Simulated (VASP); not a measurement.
# Ga2SnTe2 (P4/mmm) in VASP: notebook

The runs below take Ga2SnTe2 through single point, relaxation of cell and atoms, with PBE.

Everything below comes from runs of VASP 6.6.1. Logs are shortened: lines on timing, memory, paths and dates and some standing lists are left out, and cuts for length are marked.

## (1) The cell of the first run

It takes space group P4/mmm (No. 123, tetragonal). Conventional cell: a = 4.616 Å, b = 4.616 Å, c = 6.102 Å, α = 90.00°, β = 90.00°, γ = 90.00°. Within 3.5 Å of Ga (site symmetry 4mm) lie 4 Te at 2.68 Å and 2 Ga at 2.74 to 3.36 Å. Sn (site symmetry 4/mmm) has 8 Ga at 3.67 Å and 8 Te at 3.83 Å and 4 Sn at 4.62 Å within 4.8 Å. Te (site symmetry mmm) has 4 Ga at 2.68 Å and 4 Te at 3.26 Å within 3.5 Å.

The cell was generated, and may not be a known phase.

## (2) Single point, PBE

INCAR

```
SYSTEM = Ga2SnTe2
PREC = Accurate
ENCUT = 520
EDIFF = 1E-6
ISMEAR = 0
SIGMA = 0.1
LREAL = .False.
LASPH = .True.
NELM = 100
ALGO = Normal
ISIF = 2
LWAVE = .False.
LCHARG = .False.
GGA = PE
NBANDS = 34
```

KPOINTS

```
regular mesh
0
Gamma
  4 4 4
  0 0 0
```

POSCAR

```
Ga2SnTe2
1.0
    4.6155803800      0.0000000000      0.0000000000
    0.0000000000      4.6155803800      0.0000000000
    0.0000000000      0.0000000000      6.1020243800
Ga Sn Te
2 1 2
Direct
    0.5000000000      0.5000000000      0.7247068300
    0.5000000000      0.5000000000      0.2752931700
    0.0000000000      0.0000000000      0.0000000000
    0.5000000000      0.0000000000      0.5000000000
    0.0000000000      0.5000000000      0.5000000000
```

Potentials or basis: VASP PAW PBE potentials, release 64 (Ga_d, Sn_d, Te).

Launch:

```bash
> cat potpaw_PBE.64/Ga_d/POTCAR potpaw_PBE.64/Sn_d/POTCAR potpaw_PBE.64/Te/POTCAR > POTCAR
> mpirun -np 1 vasp_std > vasp.out
```

OUTCAR:

```text
SYSTEM = Ga2SnTe2
   PREC = Accurate
   ENCUT = 520
   EDIFF = 1E-6
   ISMEAR = 0
   LREAL = .False.
   LASPH = .True.
   NELM = 100
   ISIF = 2
   GGA = PE

 ion  position               nearest neighbor table
   1  0.500  0.500  0.725-   4 2.68   5 2.68   4 2.68   5 2.68   2 2.74
   2  0.500  0.500  0.275-   4 2.68   5 2.68   4 2.68   5 2.68   1 2.74
   3  0.000  0.000  0.000-
   4  0.500  0.000  0.500-   1 2.68   2 2.68   1 2.68   2 2.68   5 3.26   5 3.26   5 3.26   5 3.26

   5  0.000  0.500  0.500-   1 2.68   2 2.68   1 2.68   2 2.68   4 3.26   4 3.26   4 3.26   4 3.26

  LATTYP: Found a simple tetragonal cell.
 ALAT       =     4.6155803800
 C/A-ratio  =     1.3220492067

  Lattice vectors:

 A1 = (   4.6155803800,   0.0000000000,   0.0000000000)
 A2 = (   0.0000000000,   4.6155803800,   0.0000000000)
 A3 = (   0.0000000000,   0.0000000000,   6.1020243800)

Analysis of symmetry for initial positions (statically):
=====================================================================
 Subroutine PRICEL returns:
 Original cell was already a primitive cell.

 Routine SETGRP: Setting up the symmetry group for a
 simple tetragonal supercell.

 Subroutine GETGRP returns: Found 16 space group operations
 (whereof 16 operations were pure point group operations)
 out of a pool of 16 trial point group operations.

The static configuration has the point symmetry D_4h.

Analysis of symmetry for dynamics (positions and initial velocities):
=====================================================================
 Subroutine PRICEL returns:
 Original cell was already a primitive cell.

 Routine SETGRP: Setting up the symmetry group for a
 simple tetragonal supercell.

 Subroutine GETGRP returns: Found 16 space group operations
 (whereof 16 operations were pure point group operations)
 out of a pool of 16 trial point group operations.

The dynamic configuration has the point symmetry D_4h.

 Subroutine INISYM returns: Found 16 space group operations
 (whereof 16 operations are pure point group operations),
 and found     1 'primitive' translations

----------------------------------------------------------------------------------------

                                     Primitive cell

  volume of cell :     129.9950

  direct lattice vectors                    reciprocal lattice vectors
     4.615580380  0.000000000  0.000000000     0.216657477  0.000000000  0.000000000
     0.000000000  4.615580380  0.000000000     0.000000000  0.216657477  0.000000000
     0.000000000  0.000000000  6.102024380     0.000000000  0.000000000  0.163880040

  length of vectors
     4.615580380  4.615580380  6.102024380     0.216657477  0.216657477  0.163880040

  position of ions in fractional coordinates (direct lattice)
     0.500000000  0.500000000  0.724706830
     0.500000000  0.500000000  0.275293170
     0.000000000  0.000000000  0.000000000
     0.500000000  0.000000000  0.500000000
     0.000000000  0.500000000  0.500000000

  ion indices of the primitive-cell ions
   primitive index   ion index
                 1           1
                 2           2
                 3           3
                 4           4
                 5           5

----------------------------------------------------------------------------------------

 KPOINTS: regular mesh

Automatic generation of k-mesh.
 Grid dimensions read from file:
 generate k-points for:    4    4    4

 Generating k-lattice:

  Cartesian coordinates                     Fractional coordinates (reciprocal lattice)
     0.054164369  0.000000000  0.000000000     0.250000000  0.000000000  0.000000000
     0.000000000  0.054164369  0.000000000     0.000000000  0.250000000  0.000000000
     0.000000000  0.000000000  0.040970010     0.000000000  0.000000000  0.250000000

  Length of vectors
     0.054164369  0.054164369  0.040970010

  Shift w.r.t. Gamma in fractional coordinates (k-lattice)
     0.000000000  0.000000000  0.000000000

 Subroutine IBZKPT returns following result:
 ===========================================

 Found     18 irreducible k-points:

 Following reciprocal coordinates:
            Coordinates               Weight
  0.000000  0.000000  0.000000      1.000000
  0.250000  0.000000  0.000000      4.000000
  0.500000  0.000000  0.000000      2.000000
  0.250000  0.250000  0.000000      4.000000
  0.500000  0.250000  0.000000      4.000000
  0.500000  0.500000  0.000000      1.000000
[... 10 lines left out ...]
  0.500000  0.250000  0.500000      4.000000
  0.500000  0.500000  0.500000      1.000000
   k-points           NKPTS =     18   k-points in BZ     NKDIM =     18   number of bands    NBANDS=     34
   number of dos      NEDOS =    301   number of ions     NIONS =      5
   total plane-waves  NPLWV =  62208
   dimension x,y,z NGX =    36 NGY =   36 NGZ =   48
   dimension x,y,z NGXF=    72 NGYF=   72 NGZF=   96
   ions per type =               2   1   2
   NGX,Y,Z   is equivalent  to a cutoff of  12.97, 12.97, 13.08 a.u.
   NGXF,Y,Z  is equivalent  to a cutoff of  25.93, 25.93, 26.15 a.u.
 SYSTEM =  Ga2SnTe2
   PREC   = accura    normal or accurate (medium, high low for compatibility)
   ISTART =      0    job   : 0-new  1-cont  2-samecut
   ICHARG =      2    charge: 1-file 2-atom 10-const
   ISPIN  =      1    spin polarized calculation?
   LNONCOLLINEAR =      F non collinear calculations
   LSORBIT =      F    spin-orbit coupling
   LASPH  =      T    aspherical Exc in radial PAW
   ENCUT  =  520.0 eV  38.22 Ry    6.18 a.u.   8.58  8.58 11.35*2*pi/ulx,y,z
   NELM   =    100;   NELMIN=  2; NELMDL= -5     # of ELM steps
   EDIFF  = 0.1E-05   stopping-criterion for ELM
   LREAL  =      F    real-space projection
   EDIFFG = 0.1E-04   stopping-criterion for IOM
   NSW    =      0    number of steps for IOM
   IBRION =     -1    ionic relax: 0-MD 1-quasi-New 2-CG
   NFREE  =      0    steps in history (QN), initial steepest desc. (CG)
   ISIF   =      2    stress and relaxation
   ISYM   =      2    0-nonsym 1-usesym 2-fastsym
   POTIM  = 0.5000    time-step for ionic-motion
   TEBEG  =    0.0;   TEEND  =   0.0 temperature during run
   PSTRESS=    0.0 pullay stress
   NELECT =      52.0000    total number of electrons
   NUPDOWN=      -1.0000    fix difference up-down
   EMIN   =  10.00;   EMAX   =-10.00  energy-range for DOS
   EFERMI =   0.00;   METHOD = LEGACY
   ISMEAR =     0;   SIGMA  =   0.10  broadening in eV -4-tet -1-fermi 0-gaus
   EFERMI_NEDOS =   21; number of points for ismear=-14 and -15
   IALGO  =     38    algorithm
   IMIX   =      4    mixing-type and parameters
     AMIX     =   0.40;   BMIX     =  1.00
     AMIX_MAG =   1.60;   BMIX_MAG =  1.00
  volume/ion in A,a.u.               =      26.00       175.45
  Fermi-wavevector in a.u.,A,eV,Ry     =   1.206240  2.279463 19.796683  1.455015
  Thomas-Fermi vector in A             =   2.341913
   LORBIT       =      0    0 simple, 1 ext, 2 COOP (PROOUT), +10 PAW based schemes
   GGA     = PE    functional components
   LHFCALC =     F    Hartree Fock is set to
   AEXX    =    0.0000 exact exchange contribution
   IVDW    =     0    specifies the selected vdW correction
   LEPSILON=     F    determine dielectric tensor
   LRPA    =     F    only Hartree local field effects (RPA)
 non-spin polarized calculation
 Gauss-broadening in eV      SIGMA  =   0.10
  energy-cutoff  :      520.00
  volume of cell :      129.99
 maximum number of plane-waves:      3535
 NGX is ok and might be reduce to    36

 number of electron      52.0000012 magnetization

 Free energy of the ion-electron system (eV)
  ---------------------------------------------------
  ext. energy  EPLUGINS =         0.00000000
  ---------------------------------------------------
  free energy    TOTEN  =       -12.91722985 eV

  energy without entropy =      -12.88864924  energy(sigma->0) =      -12.90293954

 E-fermi :   6.8985     XC(G=0):  -9.9513

 val. band max:        6.8841745764   @ k =   0.5000   0.0000   0.2500
 cond. band min:       6.9144409688   @ k =   0.2500   0.0000   0.2500
 fundamental gap:      0.0302663924
 Fermi energy:         6.8984938914

 k-point     1 :       0.0000    0.0000    0.0000
  band No.  band energies     occupation
      1     -15.2475      2.00000
      2     -15.2392      2.00000
      3     -15.2392      2.00000
      4     -15.2148      2.00000
      5     -15.2088      2.00000
      6      -8.4557      2.00000
[... 26 lines left out ...]
     33      11.2031      0.00000
     34      11.5332      0.00000

 k-point     2 :       0.2500    0.0000    0.0000
  band No.  band energies     occupation
      1     -15.2469      2.00000
      2     -15.2400      2.00000
      3     -15.2391      2.00000
      4     -15.2129      2.00000
      5     -15.2095      2.00000
      6      -8.4888      2.00000
[... 26 lines left out ...]
     33      11.6780      0.00000
     34      12.3489      0.00000

 k-point     3 :       0.5000    0.0000    0.0000
  band No.  band energies     occupation
      1     -15.2463      2.00000
      2     -15.2408      2.00000
      3     -15.2391      2.00000
      4     -15.2110      2.00000
      5     -15.2101      2.00000
      6      -8.5192      2.00000
[... 26 lines left out ...]
     33      11.2275      0.00000
     34      12.2625      0.00000

 k-point     4 :       0.2500    0.2500    0.0000
  band No.  band energies     occupation
      1     -15.2462      2.00000
      2     -15.2399      2.00000
      3     -15.2399      2.00000
      4     -15.2111      2.00000
      5     -15.2102      2.00000
      6      -8.4879      2.00000
[... 26 lines left out ...]
     33      11.6457      0.00000
     34      12.7464      0.00000

 k-point     5 :       0.5000    0.2500    0.0000
  band No.  band energies     occupation
      1     -15.2456      2.00000
      2     -15.2407      2.00000
      3     -15.2398      2.00000
      4     -15.2109      2.00000
      5     -15.2093      2.00000
      6      -8.5129      2.00000
[... 399 lines left out ...]
 k-point    16 :       0.2500    0.2500    0.5000
  band No.  band energies     occupation
      1     -15.2459      2.00000
      2     -15.2401      2.00000
      3     -15.2400      2.00000
      4     -15.2111      2.00000
      5     -15.2102      2.00000
      6      -8.4759      2.00000
[... 26 lines left out ...]
     33      11.4320      0.00000
     34      11.7335      0.00000

 k-point    17 :       0.5000    0.2500    0.5000
  band No.  band energies     occupation
      1     -15.2453      2.00000
      2     -15.2409      2.00000
      3     -15.2400      2.00000
      4     -15.2109      2.00000
      5     -15.2093      2.00000
      6      -8.5017      2.00000
[... 26 lines left out ...]
     33      11.2071      0.00000
     34      11.7949      0.00000

 k-point    18 :       0.5000    0.5000    0.5000
  band No.  band energies     occupation
      1     -15.2447      2.00000
      2     -15.2408      2.00000
      3     -15.2408      2.00000
      4     -15.2116      2.00000
      5     -15.2075      2.00000
      6      -8.4950      2.00000
[... 26 lines left out ...]
     33      11.3784      0.00000
     34      12.3475      0.00000

------------------------ aborting loop because EDIFF is reached ----------------------------------------

  FORCE on cell =-STRESS in cart. coord.  units (eV):
  Direction    XX          YY          ZZ          XY          YZ          ZX
  --------------------------------------------------------------------------------------
  -------------------------------------------------------------------------------------
  Total       11.1532854     11.1532854      3.4061721      0.0000000     -0.0000000      0.0000000
  in kB      137.4633182    137.4633182     41.9807887      0.0000000     -0.0000000      0.0000000
  external PRESSURE =     105.6358084 kB  Pullay stress =       0.0000000 kB

 VOLUME and BASIS-vectors are now :
 -----------------------------------------------------------------------------
  energy-cutoff  :      520.00
  volume of cell :      129.99
      direct lattice vectors                 reciprocal lattice vectors
     4.615580380  0.000000000  0.000000000     0.216657477  0.000000000  0.000000000
     0.000000000  4.615580380  0.000000000     0.000000000  0.216657477  0.000000000
     0.000000000  0.000000000  6.102024380     0.000000000  0.000000000  0.163880040

 POSITION                                       TOTAL-FORCE (eV/Angst)
 -----------------------------------------------------------------------------------
      2.30779      2.30779      4.42218         0.000000     -0.000000      3.190531
      2.30779      2.30779      1.67985         0.000000      0.000000     -3.190531
      0.00000      0.00000      0.00000         0.000000      0.000000      0.000000
      2.30779      0.00000      3.05101         0.000000      0.000000      0.000000
      0.00000      2.30779      3.05101         0.000000      0.000000      0.000000
 -----------------------------------------------------------------------------------
    total drift:                                0.000000      0.000000      0.000000

  FREE ENERGIE OF THE ION-ELECTRON SYSTEM (eV)
  ---------------------------------------------------
  free  energy   TOTEN  =       -12.9172298484 eV

  energy  without entropy=      -12.8886492392  energy(sigma->0) =      -12.90293954
```

It took 68 s on 1 thread of Intel Xeon Platinum 8488C (Sapphire Rapids), shared host; peak memory 0.27 GiB.

What came out:

* Free energy: -12.9172 eV
* Pressure: 10.6 GPa
* Largest force: 3.191 eV/Å
* Band gap on the k mesh: zero (bands 26 and 27 overlap by 1.52 eV)

Forces in eV/Å, atoms in the order of the input:
```
Ga   0.000  0.000  3.191
Ga   0.000  0.000 -3.191
Sn   0.000  0.000  0.000
Te   0.000  0.000  0.000
Te   0.000  0.000  0.000
```

Levels at points of the mesh, in eV from the Fermi level:
```csv
k point,band 22,band 23,band 24,band 25,band 26,band 27,band 28,band 29,band 30,band 31
"(0.00, 0.00, 0.00)",-4.31,-1.57,-0.59,-0.23,-0.23,0.27,0.72,0.72,1.11,1.11
"(0.50, 0.00, 0.00)",-4.73,-3.63,-2.91,-2.29,0.46,1.25,1.45,1.61,1.68,2.45
"(0.50, 0.50, 0.00)",-4.12,-4.12,-2.60,-1.56,-1.56,-0.86,0.94,2.14,4.65,4.65
"(0.00, 0.00, 0.50)",-3.84,-1.77,-1.40,-0.87,-0.87,-0.83,-0.11,-0.11,3.02,3.48
"(0.50, 0.00, 0.50)",-3.20,-2.84,-2.76,-0.87,0.02,0.12,0.69,0.70,0.82,3.38
"(0.50, 0.50, 0.50)",-4.85,-4.85,0.50,0.66,0.66,0.94,1.35,2.14,2.36,3.14
```

Caveat: the stress differs along the axes, from 4 to 14 GPa; spin-orbit coupling is left out, which moves the levels of the heavy elements; forces of over 1 eV/Å act on the atoms, so gaps and moduli don't describe the material at rest.

[end of part 1 of 2]

The gap in the log of VASP goes by the Fermi energy; the results here count the filled bands.